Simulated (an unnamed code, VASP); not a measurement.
## MgO: VASP beside the unnamed code

```xyz
20
Lattice="2.9799 0.0000 0.0000 -1.4900 2.5807 0.0000 0.0000 0.0000 24.3311" Properties=species:S:1:pos:R:3 pbc="T T T"
Mg    0.0000    0.0000    0.0000
Mg    0.0000    1.7205    2.4331
Mg    0.0000    0.0000    4.8662
Mg    0.0000    1.7205    7.2993
Mg    1.4900    0.8602    9.7324
Mg    0.0000    1.7205   12.1655
Mg    0.0000    0.0000   14.5986
Mg    0.0000    1.7205   17.0317
Mg    0.0000    0.0000   19.4649
Mg    1.4900    0.8602   21.8980
O     1.4900    0.8602    1.2166
O     1.4900    0.8602    3.6497
O     1.4900    0.8602    6.0828
O     0.0000    0.0000    8.5159
O     0.0000    0.0000   10.9490
O     1.4900    0.8602   13.3821
O     1.4900    0.8602   15.8152
O     1.4900    0.8602   18.2483
O     0.0000    1.7205   20.6814
O     0.0000    1.7205   23.1145
```

Alike in both runs: task relaxation of cell and atoms; functional PBEsol; k mesh 12 × 12 × 2; occupations gaussian, width 0.02 eV; no spin polarisation.

|  | VASP | unnamed code |
| --- | --- | --- |
| version | VASP 6.6.1 | unnamed code |
| potentials or method | VASP PAW PBE potentials, release 64 (Mg, O) | scalar-relativistic, plane waves, PAW |
| plane-wave cutoff (eV) | 600 | 420 |
| valence electrons in the cell | 80 | 160 |

```csv
,VASP,unnamed code,unnamed code less VASP
"gap on the k mesh at the Fermi level, each at its own relaxed structure (eV)",3.65,3.61,-0.036
relaxed volume (Å³/atom),9.50,9.54,+0.044
```

VASP's potentials were made for PBE, not for PBEsol. VASP's potentials hold 80 valence electrons a cell and the unnamed code's 160, so a difference there can come from the potentials and not from the codes.

Time and hardware:

|  | VASP | unnamed code |
| --- | --- | --- |
| wall time | not given | 14 min |
| run on | 1 core | 1 thread |
| processor | virtual AMD Turin | AMD EPYC (Zen 3) |
| launch command | `mpirun -np 1 vasp_std > vasp.out` | `dft run input.yaml --threads 1 --pin off --max-ram 2560MiB --backend cpu --events-out ev --progress --plain --runs-dir out` |

Each run was timed once on a shared host, so it is rough. The unnamed code's time covers its whole relaxation, of 8 steps. The unnamed code was a development build. These times show the scale of the cost.
